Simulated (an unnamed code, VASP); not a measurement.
ZrSi15C15: VASP beside the unnamed code

```
Si Zr C
1.0
    -4.37971    4.37971   -4.37971
     4.37971    4.37971    4.37971
     4.37971   -4.37971   -4.37971
Si Zr C
15 1 15
Direct
  0.00226 0.00256 0.74847
  0.98511 0.24456 0.49768
  0.99946 0.50267 0.24777
  0.99669 0.74668 0.99478
  0.24441 0.98444 0.49788
  0.24710 0.49401 0.99353
  0.24769 0.74797 0.74309
  0.50251 0.99972 0.24780
  0.49379 0.24738 0.99372
  0.55449 0.55467 0.80397
  0.49715 0.75296 0.49555
  0.74636 0.99678 0.99478
  0.74787 0.24796 0.74312
  0.75280 0.49737 0.49568
  0.74881 0.74906 0.24524
  0.24800 0.24836 0.26942
  0.99842 0.24756 0.74463
  0.00604 0.50033 0.49716
  0.99406 0.74971 0.24387
  0.24732 0.99867 0.74489
  0.97970 0.97998 0.97598
  0.24825 0.51870 0.24525
  0.24940 0.74846 0.99402
  0.50015 0.00628 0.49724
  0.51854 0.24854 0.24552
  0.49635 0.49656 0.99792
  0.49236 0.74932 0.74061
  0.74943 0.99425 0.24385
  0.74814 0.24954 0.99400
  0.74933 0.49272 0.74086
  0.74887 0.74908 0.49554
```

Alike in both runs: functional PBE; k mesh 1 × 1 × 1; occupations fermi-dirac, width 0.01 eV; no spin polarisation.

The unnamed code relaxed the structure, and its values are those at the end. VASP's run is a single point on that final structure, the one shown.

|  | VASP | unnamed code |
| --- | --- | --- |
| version | VASP 6.6.1 | unnamed code |
| potentials or method | VASP PAW PBE potentials, release 64 (Si, Zr_sv, C), cutoff 520 eV | plane-wave PAW DFT |
| valence electrons in the cell | 132 | 132 |

VASP gave:

| Item | Value |
| --- | --- |
| rms of the force components (eV/Å) | 0.007 |

Problem. Estimate the unnamed code's values.

Solution. rms of the force components (eV/Å): 0.004.

The functional is the same, so the differences come from potentials, cutoffs and numerics.

How long it took:

- unnamed code: 15 s of wall time on 1 NVIDIA H100 GPU, with 2 threads of an AMD EPYC 7R13 (Zen 3).

Each time is that of a single run on a host shared with other jobs, which can slow it. The unnamed code's time covers its whole relaxation, of 12 steps. The unnamed code was a development build.
